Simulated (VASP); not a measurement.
# Si (P1) in VASP: further runs

The runs below take Si through single point, with r2SCAN.

Program: VASP 6.6.1. These are calculated values, not measurements. Logs are shortened: lines on timing, memory, paths and dates and some standing lists are left out, and cuts for length are marked.

## 1. The cell of the first run

The typed cell holds 8 atoms: a = 5.751 Å, b = 5.933 Å, c = 5.568 Å, α = 108.00°, β = 110.62°, γ = 111.39°.

## 2. Single point, r2SCAN (atoms moved at random and the cell strained at random)

Contents of POSCAR:

```
Si
1.0
   -3.4451411421      3.2984758433      3.2138705178
    3.5391589511     -3.3628177664      3.3722302499
    3.2233190305      3.1409956548     -3.2782124409
Si
8
Direct
    0.2323548885      0.2279042534      0.2367336441
    0.5238840641      0.0226827315      0.3043972305
    0.2790160178      0.4723219040     -0.0191935620
    0.0078258452      0.2988809988      0.5296349440
    0.7536113650      0.7623940204      0.7471189595
    0.5049074071      0.0472852894      0.7347321672
    0.6830647039      0.4537018309     -0.0352320106
    0.0153357085      0.7148289715      0.5018086274
```

Contents of INCAR.step1:

```
PREC = Accurate ; ENCUT = 520
ISMEAR = 0 ; SIGMA = 0.15
LREAL = F ; LASPH = T
NELM = 80 ; NBANDS = 26
GGA = PE ; ALGO = Normal
EDIFF = 1E-4 ; LWAVE = T
LCHARG = F ; KPAR = 4
```

Contents of INCAR.step2:

```
PREC = Accurate ; ENCUT = 520
EDIFF = 1E-6 ; ISMEAR = 0
SIGMA = 0.15 ; LREAL = F
LASPH = T ; NELM = 80
ALGO = Normal ; ISIF = 2
LWAVE = F ; LCHARG = T
METAGGA = R2SCAN ; LMIXTAU = T
LVHAR = T ; NBANDS = 26
ISTART = 1 ; KPAR = 4
```

Contents of KPOINTS:

```
regular mesh
0
Gamma
  8 8 8
```

Potentials or basis: VASP PAW PBE potentials, release 64 (Si).

Launch:

```
> cat potpaw_PBE.64/Si/POTCAR > POTCAR
> cp INCAR.step1 INCAR
> mpirun -np 4 vasp_std > vasp.out
> cp INCAR.step2 INCAR
> mpirun -np 4 vasp_std > vasp.out
```

OUTCAR:

```text
PREC = Accurate
   ENCUT = 520
   EDIFF = 1E-6
   ISMEAR = 0
   LREAL = F
   LASPH = T
   NELM = 80
   ISIF = 2
   METAGGA = R2SCAN
   ISTART = 1

 ion  position               nearest neighbor table
   1  0.232  0.228  0.237-   3 2.34   2 2.40   4 2.44   5 2.67   5 2.93
   2  0.524  0.023  0.304-   4 2.22   6 2.40   1 2.40   3 2.67
   3  0.279  0.472  0.981-   4 2.07   1 2.34   7 2.40   2 2.67
   4  0.008  0.299  0.530-   3 2.07   2 2.22   1 2.44   8 2.51
   5  0.754  0.762  0.747-   8 2.39   7 2.48   6 2.58   1 2.67   1 2.93
   6  0.505  0.047  0.735-   7 1.97   8 2.30   2 2.40   5 2.58
   7  0.683  0.454  0.965-   6 1.97   3 2.40   8 2.44   5 2.48
   8  0.015  0.715  0.502-   6 2.30   5 2.39   7 2.44   4 2.51

  LATTYP: Found a triclinic cell.
 ALAT       =     5.6046986604
 B/A-ratio  =     1.6273777849
 C/A-ratio  =     1.0586608519
 COS(alpha) =     0.0018875758
 COS(beta)  =     0.3773624846
 COS(gamma) =     0.7974012451

  Lattice vectors:

 A1 = (   3.3173368395,   3.0766537317,   3.3078883268)
 A2 = (  -0.1278043026,   6.3751295750,   6.5217588446)
 A3 = (   3.5391589511,  -3.3628177664,   3.3722302499)

Analysis of symmetry for initial positions (statically):
=====================================================================
 Subroutine PRICEL returns:
 Original cell was already a primitive cell.

 Routine SETGRP: Setting up the symmetry group for a
 triclinic supercell.

 Subroutine GETGRP returns: Found  1 space group operations
 (whereof  1 operations were pure point group operations)
 out of a pool of  2 trial point group operations.

The static configuration has the point symmetry C_1 .

Analysis of symmetry for dynamics (positions and initial velocities):
=====================================================================
 Subroutine PRICEL returns:
 Original cell was already a primitive cell.

 Routine SETGRP: Setting up the symmetry group for a
 triclinic supercell.

 Subroutine GETGRP returns: Found  1 space group operations
 (whereof  1 operations were pure point group operations)
 out of a pool of  2 trial point group operations.

The dynamic configuration has the point symmetry C_1 .

 Subroutine INISYM returns: Found  1 space group operations
 (whereof  1 operations are pure point group operations),
 and found     1 'primitive' translations

----------------------------------------------------------------------------------------

                                     Primitive cell

  volume of cell :     143.1986

  direct lattice vectors                    reciprocal lattice vectors
    -3.445141142  3.298475843  3.213870518     0.003015885  0.156928129  0.153324941
     3.539158951 -3.362817766  3.372230250     0.146006018  0.006526422  0.149814403
     3.223319030  3.140995655 -3.278212441     0.153150103  0.160561676 -0.000617663

  length of vectors
     5.751339329  5.933475058  5.567972349     0.219417571  0.209295740  0.221890485

  position of ions in fractional coordinates (direct lattice)
     0.232354888  0.227904253  0.236733644
     0.523884064  0.022682731  0.304397231
     0.279016018  0.472321904  0.980806438
     0.007825845  0.298880999  0.529634944
     0.753611365  0.762394020  0.747118959
     0.504907407  0.047285289  0.734732167
     0.683064704  0.453701831  0.964767989
     0.015335708  0.714828971  0.501808627

  ion indices of the primitive-cell ions
   primitive index   ion index
                 1           1
                 2           2
                 3           3
                 4           4
                 5           5
                 6           6
                 7           7
                 8           8

----------------------------------------------------------------------------------------

 KPOINTS: regular mesh

Automatic generation of k-mesh.
 Grid dimensions read from file:
 generate k-points for:    8    8    8

 Generating k-lattice:

  Cartesian coordinates                     Fractional coordinates (reciprocal lattice)
     0.000376986  0.019616016  0.019165618     0.125000000  0.000000000  0.000000000
     0.018250752  0.000815803  0.018726800     0.000000000  0.125000000 -0.000000000
     0.019143763  0.020070210 -0.000077208     0.000000000 -0.000000000  0.125000000

  Length of vectors
     0.027427196  0.026161968  0.027736311

  Shift w.r.t. Gamma in fractional coordinates (k-lattice)
     0.000000000  0.000000000  0.000000000

 Subroutine IBZKPT returns following result:
 ===========================================

 Found    260 irreducible k-points:

 Following reciprocal coordinates:
            Coordinates               Weight
  0.000000  0.000000  0.000000      1.000000
  0.125000  0.000000  0.000000      2.000000
  0.250000  0.000000  0.000000      2.000000
  0.375000  0.000000 -0.000000      2.000000
  0.500000  0.000000  0.000000      1.000000
  0.000000  0.125000 -0.000000      2.000000
[... 16 lines left out ...]
  0.125000  0.375000 -0.000000      2.000000
  0.250000  0.375000 -0.000000      2.000000
 [... further k-points ...]
   k-points           NKPTS =    260   k-points in BZ     NKDIM =    260   number of bands    NBANDS=     26
   number of dos      NEDOS =    301   number of ions     NIONS =      8
   total plane-waves  NPLWV =  96768
   dimension x,y,z NGX =    48 NGY =   48 NGZ =   42
   dimension x,y,z NGXF=    96 NGYF=   96 NGZF=   84
   ions per type =               8
   NGX,Y,Z   is equivalent  to a cutoff of  13.87, 13.45, 12.54 a.u.
   NGXF,Y,Z  is equivalent  to a cutoff of  27.75, 26.90, 25.08 a.u.
 SYSTEM =  unknown system
   PREC   = accura    normal or accurate (medium, high low for compatibility)
   ISTART =      1    job   : 0-new  1-cont  2-samecut
   ICHARG =      0    charge: 1-file 2-atom 10-const
   ISPIN  =      1    spin polarized calculation?
   LNONCOLLINEAR =      F non collinear calculations
   LSORBIT =      F    spin-orbit coupling
   LASPH  =      T    aspherical Exc in radial PAW
   ENCUT  =  520.0 eV  38.22 Ry    6.18 a.u.  10.69 11.03 10.35*2*pi/ulx,y,z
   NELM   =     80;   NELMIN=  2; NELMDL=  0     # of ELM steps
   EDIFF  = 0.1E-05   stopping-criterion for ELM
   LREAL  =      F    real-space projection
   EDIFFG = 0.1E-04   stopping-criterion for IOM
   NSW    =      0    number of steps for IOM
   IBRION =     -1    ionic relax: 0-MD 1-quasi-New 2-CG
   NFREE  =      0    steps in history (QN), initial steepest desc. (CG)
   ISIF   =      2    stress and relaxation
   ISYM   =      2    0-nonsym 1-usesym 2-fastsym
   POTIM  = 0.5000    time-step for ionic-motion
   TEBEG  =    0.0;   TEEND  =   0.0 temperature during run
   PSTRESS=    0.0 pullay stress
   NELECT =      32.0000    total number of electrons
   NUPDOWN=      -1.0000    fix difference up-down
   EMIN   =  10.00;   EMAX   =-10.00  energy-range for DOS
   EFERMI =   0.00;   METHOD = LEGACY
   ISMEAR =     0;   SIGMA  =   0.15  broadening in eV -4-tet -1-fermi 0-gaus
   EFERMI_NEDOS =   21; number of points for ismear=-14 and -15
   IALGO  =     38    algorithm
   IMIX   =      4    mixing-type and parameters
     AMIX     =   0.40;   BMIX     =  1.00
     AMIX_MAG =   1.60;   BMIX_MAG =  1.00
  volume/ion in A,a.u.               =      17.90       120.79
  Fermi-wavevector in a.u.,A,eV,Ry     =   0.993448  1.877345 13.428125  0.986939
  Thomas-Fermi vector in A             =   2.125331
   LORBIT       =      0    0 simple, 1 ext, 2 COOP (PROOUT), +10 PAW based schemes
   METAGGA = R2SCAN    functional components
   LHFCALC =     F    Hartree Fock is set to
   AEXX    =    0.0000 exact exchange contribution
   IVDW    =     0    specifies the selected vdW correction
   LEPSILON=     F    determine dielectric tensor
   LRPA    =     F    only Hartree local field effects (RPA)
 non-spin polarized calculation
 Gauss-broadening in eV      SIGMA  =   0.15
  energy-cutoff  :      520.00
  volume of cell :      143.20
 maximum number of plane-waves:      3884
 NGX is ok and might be reduce to    48

 number of electron      32.0000000 magnetization

 Free energy of the ion-electron system (eV)
  ---------------------------------------------------
  ext. energy  EPLUGINS =         0.00000000
  ---------------------------------------------------
  free energy    TOTEN  =       -65.86249457 eV

  energy without entropy =      -65.84597778  energy(sigma->0) =      -65.85423617

 E-fermi :   7.1588     XC(G=0): -10.5210

 val. band max:        7.1494503340   @ k =   0.3750   0.5000   0.5000
 cond. band min:       7.1686096892   @ k =   0.3750   0.0000   0.1250
 fundamental gap:      0.0191593551
 Fermi energy:         7.1587737398

 k-point     1 :       0.0000    0.0000    0.0000
  band No.  band energies     occupation
      1      -6.3236      2.00000
      2      -2.1715      2.00000
      3      -1.2713      2.00000
      4      -1.1373      2.00000
      5      -0.7403      2.00000
      6       0.5016      2.00000
[... 18 lines left out ...]
     25      13.0130      0.00000
     26      13.3038      0.00000

 k-point     2 :       0.1250    0.0000    0.0000
  band No.  band energies     occupation
      1      -6.2204      2.00000
      2      -2.4017      2.00000
      3      -1.5778      2.00000
      4      -1.2119      2.00000
      5      -0.8268      2.00000
      6       0.2620      2.00000
[... 18 lines left out ...]
     25      12.6825      0.00000
     26      13.0008      0.00000

 k-point     3 :       0.2500    0.0000    0.0000
  band No.  band energies     occupation
      1      -5.9145      2.00000
      2      -2.9878      2.00000
      3      -2.1238      2.00000
      4      -1.5856      2.00000
      5      -0.8023      2.00000
      6      -0.0675      2.00000
[... 18 lines left out ...]
     25      12.1587      0.00000
     26      12.5083      0.00000

 k-point     4 :       0.3750    0.0000   -0.0000
  band No.  band energies     occupation
      1      -5.4253      2.00000
      2      -3.7982      2.00000
      3      -2.4911      2.00000
      4      -1.7890      2.00000
      5      -0.9174      2.00000
      6      -0.2771      2.00000
[... 18 lines left out ...]
     25      12.3290      0.00000
     26      12.7987      0.00000

 k-point     5 :       0.5000    0.0000    0.0000
  band No.  band energies     occupation
      1      -4.9636      2.00000
      2      -4.3961      2.00000
      3      -2.6032      2.00000
      4      -1.8597      2.00000
      5      -0.9736      2.00000
      6      -0.3502      2.00000
[... 18 lines left out ...]
     25      12.0318      0.00000
     26      12.5937      0.00000

 k-point     6 :       0.0000    0.1250   -0.0000
  band No.  band energies     occupation
      1      -6.2342      2.00000
      2      -2.2817      2.00000
      3      -1.7951      2.00000
      4      -1.1759      2.00000
      5      -0.7535      2.00000
      6       0.3857      2.00000
[... 427 lines left out ...]
 k-point    21 :      -0.1250    0.2500    0.0000
  band No.  band energies     occupation
      1      -6.0650      2.00000
      2      -2.7738      2.00000
      3      -2.1142      2.00000
      4      -1.4956      2.00000
      5      -0.5319      2.00000
      6       0.4392      2.00000
[... 18 lines left out ...]
     25      12.5653      0.00000
     26      12.8206      0.00000

 k-point    22 :       0.0000    0.3750   -0.0000
  band No.  band energies     occupation
      1      -5.5850      2.00000
      2      -3.7043      2.00000
      3      -2.3293      2.00000
      4      -1.6941      2.00000
      5      -0.7589      2.00000
      6      -0.1764      2.00000
[... 18 lines left out ...]
     25      12.2307      0.00000
     26      12.5102      0.00000

 k-point    23 :       0.1250    0.3750   -0.0000
  band No.  band energies     occupation
      1      -5.3104      2.00000
      2      -3.9699      2.00000
      3      -2.7665      2.00000
      4      -1.8250      2.00000
      5      -0.4606      2.00000
      6      -0.1341      2.00000
[... 18 lines left out ...]
     25      12.2216      0.00000
     26      12.5875      0.00000

 k-point    24 :       0.2500    0.3750   -0.0000
  band No.  band energies     occupation
      1      -5.0508      2.00000
      2      -3.9461      2.00000
      3      -3.4841      2.00000
      4      -1.9335      2.00000
      5      -0.1041      2.00000
      6       0.1770      2.00000
[... 18 lines left out ...]
     25      11.6782      0.00000
     26      12.5644      0.00000

 [... further k-points ...]
[... 5 lines left out ...]
  --------------------------------------------------------------------------------------
  -------------------------------------------------------------------------------------
  Total        3.5633862      6.9155189      3.7521307      6.2037208      2.0506561      2.6445675
  in kB       39.8689405     77.3742716     41.9807077     69.4103201     22.9437625     29.5887392
  external PRESSURE =      53.0746399 kB  Pullay stress =       0.0000000 kB

 VOLUME and BASIS-vectors are now :
 -----------------------------------------------------------------------------
  energy-cutoff  :      520.00
  volume of cell :      143.20
      direct lattice vectors                 reciprocal lattice vectors
    -3.445141142  3.298475843  3.213870518     0.003015885  0.156928129  0.153324941
     3.539158951 -3.362817766  3.372230250     0.146006018  0.006526422  0.149814403
     3.223319030  3.140995655 -3.278212441     0.153150103  0.160561676 -0.000617663

 POSITION                                       TOTAL-FORCE (eV/Angst)
 -----------------------------------------------------------------------------------
      0.76916      0.74360      0.73924        -0.093897     -0.384632     -0.598183
     -0.74341      2.60785      0.76231        -0.779373     -0.906231     -1.935977
      3.87182      2.41270     -0.72579         2.892329      3.523495      0.946703
      2.73801      0.68431     -0.70321        -2.107090     -3.268307      1.931826
      2.51014      2.26867      2.54376         0.553105      0.478940      0.164020
      0.79615      3.81420     -0.62644        -6.551426      0.917490     -4.022825
      2.36222      3.75769      0.56255         6.630501     -0.096605      4.767018
      4.09455     -0.77708      0.81482        -0.544150     -0.264149     -1.252582
 -----------------------------------------------------------------------------------
    total drift:                                0.000047     -0.000004      0.000018

  FREE ENERGIE OF THE ION-ELECTRON SYSTEM (eV)
  ---------------------------------------------------
  free  energy   TOTEN  =       -65.8624945696 eV

  energy  without entropy=      -65.8459777783  energy(sigma->0) =      -65.85423617
```

It took 26 min on 4 MPI ranks of Oxide Virtual Turin-like, shared host; peak memory 0.76 GiB.

What came out:

* Free energy: -65.8625 eV
* Pressure: 5.3 GPa
* Largest force: 8.167 eV/Å
* Band gap on the k mesh: zero (bands 16 and 17 overlap by 0.79 eV)

Forces in eV/Å, atoms in the order of the input:
```
Si  -0.094 -0.385 -0.598
Si  -0.779 -0.906 -1.936
Si   2.892  3.523  0.947
Si  -2.107 -3.268  1.932
Si   0.553  0.479  0.164
Si  -6.551  0.917 -4.023
Si   6.631 -0.097  4.767
Si  -0.544 -0.264 -1.253
```

Stress tensor (GPa, compression positive):
```
3.99 6.94 2.96
6.94 7.74 2.29
2.96 2.29 4.20
```

Levels at points of the mesh, in eV from the Fermi level:
| k point | band 14 | band 15 | band 16 | band 17 | band 18 | band 19 |
| --- | --- | --- | --- | --- | --- | --- |
| (0.00, 0.00, 0.00) | -1.72 | -1.49 | -0.46 | 1.76 | 2.28 | 2.82 |
| (0.50, 0.00, 0.00) | -1.62 | -1.21 | -0.36 | 0.04 | 0.53 | 1.66 |
| (0.00, 0.50, 0.00) | -1.67 | -1.23 | -0.78 | 0.19 | 0.32 | 1.72 |
| (0.50, 0.50, 0.00) | -2.17 | -1.77 | -1.58 | 0.36 | 0.76 | 1.33 |
| (0.00, 0.00, 0.50) | -1.43 | -1.00 | -0.72 | 0.43 | 0.97 | 1.90 |
| (0.50, 0.00, 0.50) | -1.47 | -1.37 | -1.07 | 0.21 | 0.89 | 2.22 |
| (0.00, 0.50, 0.50) | -1.97 | -1.45 | -0.96 | 0.05 | 0.24 | 1.71 |
| (0.50, 0.50, 0.50) | -1.13 | 0.28 | 0.52 | 1.11 | 2.03 | 2.18 |

Caveat: the cell differs from its parent crystal (atoms moved at random and the cell strained at random); the cell stands under pressure; semilocal functionals underestimate gaps, and a narrow one can read as zero; the PAW data sets were made with another functional, which shifts forces and pressure a little.

## 3. Single point, r2SCAN (atoms moved at random and the cell strained at random)

Contents of POSCAR:

```
Si
1.0
   -3.3485994702      3.2863705865      3.2799998053
    3.3382832313     -3.3357798242      3.3190928041
    3.3236505322      3.3108308861     -3.3294090430
Si
8
Direct
    0.1913087426      0.1780024837      0.2205980508
    0.5132342365      0.0317068926      0.3334801335
    0.3006569144      0.5018978157     -0.0254307906
    0.0054353240      0.2776797502      0.4460693290
    0.8167761300      0.8235832442      0.8219490340
    0.4746648321      0.0110536249      0.6926252068
    0.7062146252      0.4777733660     -0.0086974737
   -0.0082908047      0.6983028229      0.5194065102
```

Contents of INCAR.step1:

```
SYSTEM = Si
  PREC = Accurate
  ENCUT = 520
  ISMEAR = 0
  SIGMA = 0.15
  LREAL = .FALSE.
  LASPH = .TRUE.
  NELM = 80
  NBANDS = 26
  GGA = PE
  ALGO = Normal
  EDIFF = 1E-4
  LWAVE = .TRUE.
  LCHARG = .FALSE.
  KPAR = 4
```

Contents of INCAR.step2:

```
SYSTEM = Si
  PREC = Accurate
  ENCUT = 520
  EDIFF = 1E-6
  ISMEAR = 0
  SIGMA = 0.15
  LREAL = .FALSE.
  LASPH = .TRUE.
  NELM = 80
  ALGO = Normal
  ISIF = 2
  LWAVE = .FALSE.
  LCHARG = .TRUE.
  METAGGA = R2SCAN
  LMIXTAU = .TRUE.
  LVHAR = .TRUE.
  NBANDS = 26
  ISTART = 1
  KPAR = 4
```

Contents of KPOINTS:

```
Automatic mesh
0
G
  8 8 8
  0 0 0
```

Potentials or basis: VASP PAW PBE potentials, release 64 (Si).

Launch:

```
> cat potpaw_PBE.64/Si/POTCAR > POTCAR
> cp INCAR.step1 INCAR
> mpirun -np 4 vasp_std > vasp.out
> cp INCAR.step2 INCAR
> mpirun -np 4 vasp_std > vasp.out
```

Wall time 22 min (4 MPI ranks of Oxide Virtual Turin-like, shared host); peak memory 0.79 GiB.

The run converged. Its results:

```yaml
Free_energy: -66.3328 eV
Pressure: 6.6 GPa
Largest_force: 7.411 eV/Å
Band_gap_on_the_k_mesh: zero (bands 16 and 17 overlap by 0.41 eV)
```

Forces on the atoms (eV/Å):
```
Si  -3.363  0.094  5.293
Si  -2.698 -0.168  0.502
Si   0.557  0.272 -0.572
Si   6.508  0.075 -3.544
Si  -0.977 -1.753 -2.006
Si  -1.034  2.066 -1.372
Si   2.145  0.033  1.328
Si  -1.139 -0.621  0.371
```

Stress tensor (GPa, compression positive):
```
10.53  2.19 -3.42
 2.19  3.03  2.68
-3.42  2.68  6.28
```

Levels at points of the mesh, in eV from the Fermi level:
```csv
k point,band 13,band 14,band 15,band 16,band 17,band 18,band 19,band 20
"(0.00, 0.00, 0.00)",-3.96,-1.88,-1.21,-1.02,1.16,1.51,1.69,3.13
"(0.50, 0.00, 0.00)",-2.40,-2.22,-1.88,-1.38,0.35,0.78,1.51,1.93
"(0.00, 0.50, 0.00)",-2.44,-2.16,-1.49,-1.13,0.13,0.27,1.99,2.29
"(0.50, 0.50, 0.00)",-2.68,-2.44,-1.45,-0.89,0.36,0.56,1.41,2.24
"(0.00, 0.00, 0.50)",-2.80,-2.43,-1.60,-1.07,0.33,0.86,2.10,2.19
"(0.50, 0.00, 0.50)",-2.84,-1.86,-1.42,-0.98,0.22,0.80,1.18,1.77
"(0.00, 0.50, 0.50)",-2.50,-2.34,-1.93,-1.68,-0.05,0.43,1.77,2.26
"(0.50, 0.50, 0.50)",-2.42,-0.59,-0.42,0.35,0.54,1.95,2.49,2.75
```

Caveat: the cell differs from its parent crystal (atoms moved at random and the cell strained at random); the stress differs along the axes, from 3 to 11 GPa; semilocal functionals underestimate gaps, and a narrow one can read as zero; the PAW data sets were made with another functional, which shifts forces and pressure a little.
